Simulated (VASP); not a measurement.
# Sn3Se (P4mm) in VASP: single point with PBEsol

Aim: the single point of Sn3Se with PBEsol.

Everything below comes from runs of VASP 6.6.1. Logs are shortened: lines on timing, memory, paths and dates and some standing lists are left out, and cuts for length are marked.

## 1. The cell of the first run

Symmetry: P4mm, No. 99, tetragonal system. Conventional cell: a = 4.660 Å, b = 4.660 Å, c = 4.660 Å, α = 90.00°, β = 90.00°, γ = 90.00°. Sn (site symmetry 2mm) has 4 Se at 3.00 to 3.62 Å and 8 Sn at 3.29 Å within 4.0 Å. Sn (site symmetry 4mm) has 8 Sn at 3.29 Å and 4 Se at 3.32 Å within 4.3 Å. Se (site symmetry 4mm) has 12 Sn at 3.00 to 3.62 Å within 4.0 Å.

## 2. Single point, PBEsol (all Sn atoms moved +0.438 Å, as atom 1 along Cartesian [0 1 0])

File INCAR:

```
ALGO     = Normal         # electronic algorithm
EDIFF    = 1E-6           # SCF threshold, eV
ENCUT    = 520            # plane-wave cutoff, eV
GGA      = PS             # functional
ISIF     = 2              # what is computed and relaxed
ISMEAR   = 0              # smearing method
LASPH    = True           # aspherical terms in the spheres
LCHARG   = True           # write CHGCAR
LELF     = True           # ELF
LREAL    = False          # projectors in reciprocal space
LVHAR    = True         
LWAVE    = False          # write WAVECAR
NBANDS   = 32             # bands
NELM     = 60             # most SCF steps
PREC     = Accurate       # precision mode
SIGMA    = 0.15           # smearing width, eV
```

File KPOINTS:

```
k-points
0
Gamma
  10 10 10
```

File POSCAR:

```
Sn3Se
1.0
    4.6596124226      0.0000000000      0.0000000000
    0.0000000000      4.6596124226      0.0000000000
    0.0000000000      0.0000000000      4.6596124226
Sn Se
3 1
Direct
    0.0000000000      0.5938919293      0.5000000000
    0.5000000000      0.0938919293      0.5000000000
    0.5000000000      0.5938919293      0.0000000000
    0.0000000000      0.0000000000      0.0000000000
```

Potentials or basis: VASP PAW PBE potentials, release 64 (Sn_d, Se).

The run is started by

```console
$ cat potpaw_PBE.64/Sn_d/POTCAR potpaw_PBE.64/Se/POTCAR > POTCAR
$ mpirun -np 1 vasp_std > vasp.out
```

OUTCAR:

```text
EDIFF = 1E-6
   ENCUT = 520
   GGA = PS
   ISIF = 2
   ISMEAR = 0
   LASPH = True
   LREAL = False
   NELM = 60
   PREC = Accurate

 ion  position               nearest neighbor table
   1  0.000  0.594  0.500-   4 3.00   4 3.00   2 3.29   3 3.29   3 3.29   2 3.29   2 3.29   3 3.29
                             3 3.29   2 3.29
   2  0.500  0.094  0.500-   1 3.29   3 3.29   3 3.29   1 3.29   3 3.29   3 3.29   1 3.29   1 3.29

   3  0.500  0.594  0.000-   4 3.00   4 3.00   1 3.29   1 3.29   2 3.29   2 3.29   2 3.29   1 3.29
                             2 3.29   1 3.29
   4  0.000  0.000  0.000-   1 3.00   3 3.00   1 3.00   3 3.00

  LATTYP: Found a simple cubic cell.
 ALAT       =     4.6596124226

  Lattice vectors:

 A1 = (   4.6596124226,   0.0000000000,   0.0000000000)
 A2 = (   0.0000000000,   4.6596124226,   0.0000000000)
 A3 = (   0.0000000000,   0.0000000000,   4.6596124226)

Analysis of symmetry for initial positions (statically):
=====================================================================
 Subroutine PRICEL returns:
 Original cell was already a primitive cell.

 Routine SETGRP: Setting up the symmetry group for a
 simple cubic supercell.

 Subroutine GETGRP returns: Found  8 space group operations
 (whereof  8 operations were pure point group operations)
 out of a pool of 48 trial point group operations.

The static configuration has the point symmetry C_4v.

Analysis of symmetry for dynamics (positions and initial velocities):
=====================================================================
 Subroutine PRICEL returns:
 Original cell was already a primitive cell.

 Routine SETGRP: Setting up the symmetry group for a
 simple cubic supercell.

 Subroutine GETGRP returns: Found  8 space group operations
 (whereof  8 operations were pure point group operations)
 out of a pool of 48 trial point group operations.

The dynamic configuration has the point symmetry C_4v.

 Subroutine INISYM returns: Found  8 space group operations
 (whereof  8 operations are pure point group operations),
 and found     1 'primitive' translations

----------------------------------------------------------------------------------------

                                     Primitive cell

  volume of cell :     101.1694

  direct lattice vectors                    reciprocal lattice vectors
     4.659612423  0.000000000  0.000000000     0.214610124  0.000000000  0.000000000
     0.000000000  4.659612423  0.000000000     0.000000000  0.214610124  0.000000000
     0.000000000  0.000000000  4.659612423     0.000000000  0.000000000  0.214610124

  length of vectors
     4.659612423  4.659612423  4.659612423     0.214610124  0.214610124  0.214610124

  position of ions in fractional coordinates (direct lattice)
     0.000000000  0.593891929  0.500000000
     0.500000000  0.093891929  0.500000000
     0.500000000  0.593891929  0.000000000
     0.000000000  0.000000000  0.000000000

  ion indices of the primitive-cell ions
   primitive index   ion index
                 1           1
                 2           2
                 3           3
                 4           4

----------------------------------------------------------------------------------------

 KPOINTS: k-points

Automatic generation of k-mesh.
 Grid dimensions read from file:
 generate k-points for:   10   10   10

 Generating k-lattice:

  Cartesian coordinates                     Fractional coordinates (reciprocal lattice)
     0.021461012  0.000000000  0.000000000     0.100000000  0.000000000  0.000000000
     0.000000000  0.021461012  0.000000000     0.000000000  0.100000000  0.000000000
     0.000000000  0.000000000  0.021461012     0.000000000  0.000000000  0.100000000

  Length of vectors
     0.021461012  0.021461012  0.021461012

  Shift w.r.t. Gamma in fractional coordinates (k-lattice)
     0.000000000  0.000000000  0.000000000

 Subroutine IBZKPT returns following result:
 ===========================================

 Found    126 irreducible k-points:

 Following reciprocal coordinates:
            Coordinates               Weight
  0.000000  0.000000  0.000000      1.000000
  0.100000  0.000000  0.000000      4.000000
  0.000000  0.100000  0.000000      2.000000
  0.200000  0.000000  0.000000      4.000000
  0.000000  0.200000  0.000000      2.000000
  0.300000  0.000000  0.000000      4.000000
[... 16 lines left out ...]
  0.500000  0.100000  0.000000      4.000000
  0.000000  0.500000  0.100000      4.000000
 [... further k-points ...]
   k-points           NKPTS =    126   k-points in BZ     NKDIM =    126   number of bands    NBANDS=     32
   number of dos      NEDOS =    301   number of ions     NIONS =      4
   total plane-waves  NPLWV =  46656
   dimension x,y,z NGX =    36 NGY =   36 NGZ =   36
   dimension x,y,z NGXF=    72 NGYF=   72 NGZF=   72
   ions per type =               3   1
   NGX,Y,Z   is equivalent  to a cutoff of  12.84, 12.84, 12.84 a.u.
   NGXF,Y,Z  is equivalent  to a cutoff of  25.69, 25.69, 25.69 a.u.
 SYSTEM =  unknown system
   PREC   = accura    normal or accurate (medium, high low for compatibility)
   ISTART =      0    job   : 0-new  1-cont  2-samecut
   ICHARG =      2    charge: 1-file 2-atom 10-const
   ISPIN  =      1    spin polarized calculation?
   LNONCOLLINEAR =      F non collinear calculations
   LSORBIT =      F    spin-orbit coupling
   LASPH  =      T    aspherical Exc in radial PAW
   ENCUT  =  520.0 eV  38.22 Ry    6.18 a.u.   8.66  8.66  8.66*2*pi/ulx,y,z
   NELM   =     60;   NELMIN=  2; NELMDL= -5     # of ELM steps
   EDIFF  = 0.1E-05   stopping-criterion for ELM
   LREAL  =      F    real-space projection
   EDIFFG = 0.1E-04   stopping-criterion for IOM
   NSW    =      0    number of steps for IOM
   IBRION =     -1    ionic relax: 0-MD 1-quasi-New 2-CG
   NFREE  =      0    steps in history (QN), initial steepest desc. (CG)
   ISIF   =      2    stress and relaxation
   ISYM   =      2    0-nonsym 1-usesym 2-fastsym
   POTIM  = 0.5000    time-step for ionic-motion
   TEBEG  =    0.0;   TEEND  =   0.0 temperature during run
   PSTRESS=    0.0 pullay stress
   NELECT =      48.0000    total number of electrons
   NUPDOWN=      -1.0000    fix difference up-down
   EMIN   =  10.00;   EMAX   =-10.00  energy-range for DOS
   EFERMI =   0.00;   METHOD = LEGACY
   ISMEAR =     0;   SIGMA  =   0.15  broadening in eV -4-tet -1-fermi 0-gaus
   EFERMI_NEDOS =   21; number of points for ismear=-14 and -15
   IALGO  =     38    algorithm
   IMIX   =      4    mixing-type and parameters
     AMIX     =   0.40;   BMIX     =  1.00
     AMIX_MAG =   1.60;   BMIX_MAG =  1.00
  volume/ion in A,a.u.               =      25.29       170.68
  Fermi-wavevector in a.u.,A,eV,Ry     =   1.276847  2.412891 22.182091  1.630338
  Thomas-Fermi vector in A             =   2.409480
   LORBIT       =      0    0 simple, 1 ext, 2 COOP (PROOUT), +10 PAW based schemes
   GGA     = PS    functional components
   LHFCALC =     F    Hartree Fock is set to
   AEXX    =    0.0000 exact exchange contribution
   IVDW    =     0    specifies the selected vdW correction
   LEPSILON=     F    determine dielectric tensor
   LRPA    =     F    only Hartree local field effects (RPA)
 non-spin polarized calculation
 Gauss-broadening in eV      SIGMA  =   0.15
  energy-cutoff  :      520.00
  volume of cell :      101.17
 maximum number of plane-waves:      2800
 NGX is ok and might be reduce to    36

 number of electron      47.9999975 magnetization

 Free energy of the ion-electron system (eV)
  ---------------------------------------------------
  ext. energy  EPLUGINS =         0.00000000
  ---------------------------------------------------
  free energy    TOTEN  =       -16.54285132 eV

  energy without entropy =      -16.51449378  energy(sigma->0) =      -16.52867255

 E-fermi :   7.7326     XC(G=0): -10.5375

 val. band max:        7.7311617599   @ k =   0.2000   0.4000   0.2000
 cond. band min:       7.7397664998   @ k =   0.5000   0.0000   0.5000
 fundamental gap:      0.0086047398
 Fermi energy:         7.7326308176

 k-point     1 :       0.0000    0.0000    0.0000
  band No.  band energies     occupation
      1     -13.9998      2.00000
      2     -13.9971      2.00000
      3     -13.9971      2.00000
      4     -13.9582      2.00000
      5     -13.9481      2.00000
      6     -13.9409      2.00000
[... 24 lines left out ...]
     31      13.3096      0.00000
     32      13.3748      0.00000

 k-point     2 :       0.1000    0.0000    0.0000
  band No.  band energies     occupation
      1     -13.9959      2.00000
      2     -13.9936      2.00000
      3     -13.9910      2.00000
      4     -13.9541      2.00000
      5     -13.9469      2.00000
      6     -13.9376      2.00000
[... 24 lines left out ...]
     31      13.1356      0.00000
     32      13.6719      0.00000

 k-point     3 :       0.0000    0.1000    0.0000
  band No.  band energies     occupation
      1     -13.9986      2.00000
      2     -13.9909      2.00000
      3     -13.9909      2.00000
      4     -13.9559      2.00000
      5     -13.9446      2.00000
      6     -13.9384      2.00000
[... 24 lines left out ...]
     31      13.3598      0.00000
     32      13.6390      0.00000

 k-point     4 :       0.2000    0.0000    0.0000
  band No.  band energies     occupation
      1     -13.9927      2.00000
      2     -13.9757      2.00000
      3     -13.9735      2.00000
      4     -13.9462      2.00000
      5     -13.9409      2.00000
      6     -13.9273      2.00000
[... 24 lines left out ...]
     31      13.0379      0.00000
     32      13.7042      0.00000

 k-point     5 :       0.0000    0.2000    0.0000
  band No.  band energies     occupation
      1     -13.9955      2.00000
      2     -13.9730      2.00000
      3     -13.9730      2.00000
      4     -13.9514      2.00000
      5     -13.9347      2.00000
      6     -13.9291      2.00000
[... 584 lines left out ...]
     31      12.5531      0.00000
     32      14.4641      0.00000

 k-point    22 :       0.1000    0.0000    0.4000
  band No.  band energies     occupation
      1     -13.9790      2.00000
      2     -13.9425      2.00000
      3     -13.9226      2.00000
      4     -13.9187      2.00000
      5     -13.9012      2.00000
      6     -13.8924      2.00000
[... 24 lines left out ...]
     31      12.5098      0.00000
     32      14.5767      0.00000

 k-point    23 :       0.5000    0.1000    0.0000
  band No.  band energies     occupation
      1     -13.9775      2.00000
      2     -13.9415      2.00000
      3     -13.9124      2.00000
      4     -13.9061      2.00000
      5     -13.8890      2.00000
      6     -13.8890      2.00000
[... 24 lines left out ...]
     31      11.9681      0.00000
     32      14.9304      0.00000

 k-point    24 :       0.0000    0.5000    0.1000
  band No.  band energies     occupation
      1     -13.9804      2.00000
      2     -13.9454      2.00000
      3     -13.9083      2.00000
      4     -13.9023      2.00000
      5     -13.8913      2.00000
      6     -13.8787      2.00000
[... 24 lines left out ...]
     31      12.0597      0.00000
     32      14.6111      0.00000

 [... further k-points ...]

------------------------ aborting loop because EDIFF is reached ----------------------------------------

  FORCE on cell =-STRESS in cart. coord.  units (eV):
  Direction    XX          YY          ZZ          XY          YZ          ZX
  --------------------------------------------------------------------------------------
  -------------------------------------------------------------------------------------
  Total        0.9915740      0.0861085      0.9915740      0.0000000      0.0000000      0.0000000
  in kB       15.7031333      1.3636629     15.7031333      0.0000000      0.0000000      0.0000000
  external PRESSURE =      10.9233098 kB  Pullay stress =       0.0000000 kB

 VOLUME and BASIS-vectors are now :
 -----------------------------------------------------------------------------
  energy-cutoff  :      520.00
  volume of cell :      101.17
      direct lattice vectors                 reciprocal lattice vectors
     4.659612423  0.000000000  0.000000000     0.214610124  0.000000000  0.000000000
     0.000000000  4.659612423  0.000000000     0.000000000  0.214610124  0.000000000
     0.000000000  0.000000000  4.659612423     0.000000000  0.000000000  0.214610124

 POSITION                                       TOTAL-FORCE (eV/Angst)
 -----------------------------------------------------------------------------------
      0.00000      2.76731      2.32981        -0.000000     -0.222309     -0.000000
      2.32981      0.43750      2.32981        -0.000000      0.251705     -0.000000
      2.32981      2.76731      0.00000         0.000000     -0.222309      0.000000
      0.00000      0.00000      0.00000        -0.000000      0.192913      0.000000
 -----------------------------------------------------------------------------------
    total drift:                                0.000000     -0.002079     -0.000007

  FREE ENERGIE OF THE ION-ELECTRON SYSTEM (eV)
  ---------------------------------------------------
  free  energy   TOTEN  =       -16.5428513244 eV

  energy  without entropy=      -16.5144937814  energy(sigma->0) =      -16.52867255
```

It took 11 min on 1 thread of AMD EPYC 7R43 (Zen 3), shared host; peak memory 0.4 GiB.

What came out:

```
Free energy            : -16.5429 eV
Pressure               : 1.1 GPa
Largest force          : 0.252 eV/Å
Band gap on the k mesh : zero (bands 24 and 25 overlap by 2.54 eV)
```

Forces on the atoms (eV/Å):
```
Sn   0.000 -0.222  0.000
Sn   0.000  0.252  0.000
Sn   0.000 -0.222  0.000
Se   0.000  0.193  0.000
```

Caveat: the cell differs from its parent crystal (all Sn atoms moved +0.438 Å, as atom 1 along Cartesian [0 1 0]); the PAW data sets were made with another functional, which shifts forces and pressure a little; spin-orbit coupling is left out, which moves the levels of the heavy elements.
